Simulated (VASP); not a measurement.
Here is a VASP 6.6.1 calculation.

INCAR

```
ALGO = Normal ; EDIFF = 1E-6
ENCUT = 500 ; GGA = PE
GGA_COMPAT = False ; ISIF = 2
ISMEAR = 0 ; LASPH = True
LCHARG = False ; LREAL = False
LWAVE = False ; NBANDS = 31
NELM = 120 ; PREC = Accurate
SIGMA = 0.01
```

The input KPOINTS:

```
k-points
0
Gamma
  6 6 2
```

The input POSCAR:

```
Si2Ge
1.0
    3.8989922119      0.0000000000      0.0000000000
   -1.9494961060      3.3766263047      0.0000000000
    0.0000000000      0.0000000000      9.5421657133
Si Ge
4 2
Direct
    0.6666666667      0.3333333333      0.5401940452
    0.3333333333      0.6666666667      0.2131019908
    0.3333333333      0.6666666667      0.4598059548
    0.6666666667      0.3333333333      0.7868980092
    0.0000000000      0.0000000000      0.8713401323
    0.0000000000      0.0000000000      0.1286598677
```

Potentials or basis: VASP PAW PBE potentials, release 64 (Si, Ge_d).

Run with:

```console
$ cat potpaw_PBE.64/Si/POTCAR potpaw_PBE.64/Ge_d/POTCAR > POTCAR
$ mpirun -np 1 vasp_std > vasp.out
```

Question: What does it give for the largest force?

Answer: 0.081 eV/Å.

Question: What does it give for the pressure?

Answer: 1.9 GPa.

Question: Estimate the band gap on the k mesh.

Answer: 0.70 eV (least direct gap 1.25 eV).

Forces in eV/Å, atoms in the order of the input:
```
Si   0.000  0.000 -0.014
Si   0.000  0.000  0.081
Si   0.000  0.000  0.014
Si   0.000  0.000 -0.081
Ge   0.000  0.000 -0.063
Ge   0.000  0.000  0.063
```

A k mesh can miss the band edges.

Run time: the PBE single point behind this (6 atoms in its input) needed 52 s on one MPI rank of Intel Xeon (Emerald Rapids). The host was shared with other jobs, which can slow a run.
